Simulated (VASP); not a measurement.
**Si7O16 (a cell with a defect): relaxation of the atoms with PBE+D3(BJ)**

System: Si7O16 (a cell with a defect).

```xyz
23
Lattice="-4.1790 -4.1790 0.0000 4.1790 -4.1790 0.0000 0.0000 0.0000 5.3298" Properties=species:S:1:pos:R:3 pbc="T T T"
Si   -0.0182   -4.1636    0.0549
Si   -0.0839   -4.1931    2.6518
Si    2.0474   -2.0805    3.9822
Si    0.0231    0.0099    0.0302
Si   -2.1317   -2.1465    1.3634
Si    0.0064    0.0043    2.6515
Si   -2.0834   -2.0931    3.9502
O     1.2692   -2.9429   -0.0598
O     0.7834   -0.8102    1.3701
O    -1.2374   -5.4760   -0.0325
O     3.3671   -3.3222    1.3409
O     1.2960   -2.9616    2.6923
O     0.8791   -0.8257    3.9961
O    -1.2709   -5.4406    2.6924
O     3.3628   -3.3598    3.9761
O    -2.9024   -2.8933    0.0615
O     0.7719   -5.0111    1.3034
O    -1.2490   -1.2702    0.0043
O    -0.8246   -3.3499    1.3204
O    -2.9100   -2.8535    2.6532
O     0.7838   -5.0051    3.9627
O    -1.3250   -1.2560    2.6468
O    -0.7742   -3.3585    3.9657
```

```
Program                : VASP 6.6.1
Task                   : relaxation of the atoms
Functional             : PBE
Dispersion             : D3(BJ)
Potentials or basis    : VASP PAW PBE potentials, release 64 (Si, O)
Cutoff                 : 520 eV
k mesh                 : 2 × 2 × 3
Occupations            : gaussian, width 0.02 eV
Spin                   : no spin polarisation
Dipole correction      : no
Further INCAR settings : LREAL = Auto; ALGO = Normal; EDIFF = 1e-07; IBRION = 2; EDIFFG = -0.03; NSW = 80
```

* Energy gained by relaxing: 42.4 meV/atom
* Ionic steps: 16
* Pressure after relaxing: 7.5 GPa
* Largest force after relaxing: 0.022 eV/Å
* Band gap on the k mesh: zero (bands 62 and 63 overlap by 0.13 eV)
* Dispersion energy per atom: -0.214 eV

Forces on the atoms (eV/Å):
```
Si   0.001 -0.012 -0.014
Si   0.015  0.003  0.001
Si  -0.002 -0.001 -0.002
Si  -0.008  0.000  0.000
Si   0.002  0.003  0.000
Si  -0.005  0.010  0.003
Si  -0.002 -0.001 -0.005
O    0.012  0.015 -0.011
O   -0.020  0.008  0.005
O    0.016 -0.014 -0.004
O   -0.005 -0.006 -0.008
O    0.011  0.005  0.005
O    0.008 -0.009 -0.003
O    0.003 -0.004  0.015
O   -0.008  0.000 -0.006
O   -0.007 -0.006 -0.001
O   -0.005  0.013  0.006
O    0.005 -0.005 -0.001
O    0.001 -0.007  0.008
O   -0.016  0.000  0.006
O   -0.008  0.014  0.005
O    0.004  0.001 -0.004
O    0.006 -0.008  0.004
```

Stress tensor (GPa, compression positive):
```
 6.44 -0.67  0.02
-0.67  6.41 -0.02
 0.02 -0.02  9.62
```

The path:
```
step  energy change (eV)  largest force (eV/Å)  pressure (GPa)
   1              0.0000                3.3745            6.30
   2             -0.0410                4.4338            8.60
   3             -0.7732                0.9637            5.81
   4             -0.9288                0.4954            7.24
   5             -0.9304                0.4809            7.08
   6             -0.9621                0.3026            7.59
   7             -0.9628                0.2447            7.52
   8             -0.9705                0.1415            7.62
   9             -0.9705                0.1543            7.63
  10             -0.9735                0.0796            7.62
  11             -0.9735                0.0808            7.62
  12             -0.9748                0.0497            7.52
  13             -0.9748                0.0494            7.52
  14             -0.9754                0.0353            7.49
  15             -0.9754                0.0369            7.49
  16             -0.9758                0.0218            7.49
```

Final structure:
```
CELL_PARAMETERS angstrom
-4.17900 -4.17900 0.00000
4.17900 -4.17900 0.00000
0.00000 0.00000 5.32980
ATOMIC_POSITIONS crystal
Si 0.50076 0.49934 0.00147
Si 0.50143 0.49933 0.49764
Si 0.00101 0.49948 0.74954
Si 0.00055 0.99950 0.99930
Si 0.50067 0.99940 0.24951
Si 0.00062 0.99967 0.49975
Si 0.50061 0.99942 0.74953
O 0.20735 0.49970 0.98336
O 0.00051 0.18519 0.24942
O 0.79441 0.49878 0.98290
O 0.00036 0.81429 0.24968
O 0.20778 0.49954 0.51632
O 0.00087 0.19324 0.74955
O 0.79491 0.49915 0.51549
O 0.00043 0.80569 0.74958
O 0.69431 0.99959 0.99813
O 0.50124 0.69543 0.24951
O 0.30690 0.99920 0.99822
O 0.50066 0.30339 0.24946
O 0.69430 0.99981 0.50085
O 0.50129 0.69855 0.74948
O 0.30691 0.99933 0.50091
O 0.50076 0.30028 0.74949
```

Levels at points of the mesh, in eV from the Fermi level:
| k point | band 60 | band 61 | band 62 | band 63 | band 64 | band 65 |
| --- | --- | --- | --- | --- | --- | --- |
| (0.00, 0.00, 0.00) | -0.03 | -0.01 | 0.04 | 0.20 | 0.69 | 6.53 |
| (0.50, 0.00, 0.00) | -0.51 | -0.38 | -0.17 | 0.31 | 0.33 | 7.32 |
| (0.00, 0.50, 0.00) | -0.24 | -0.03 | -0.02 | -0.01 | 0.09 | 7.53 |
| (0.50, 0.50, 0.00) | -0.32 | -0.18 | 0.00 | 0.11 | 0.35 | 8.25 |

It took 40 min on 1 thread of AMD EPYC 7R43 64-Core Processor (Zen 3), on a shared host, peak memory 0.31 GiB.

Caveat: the k points lie up to 0.53 Å⁻¹ apart.
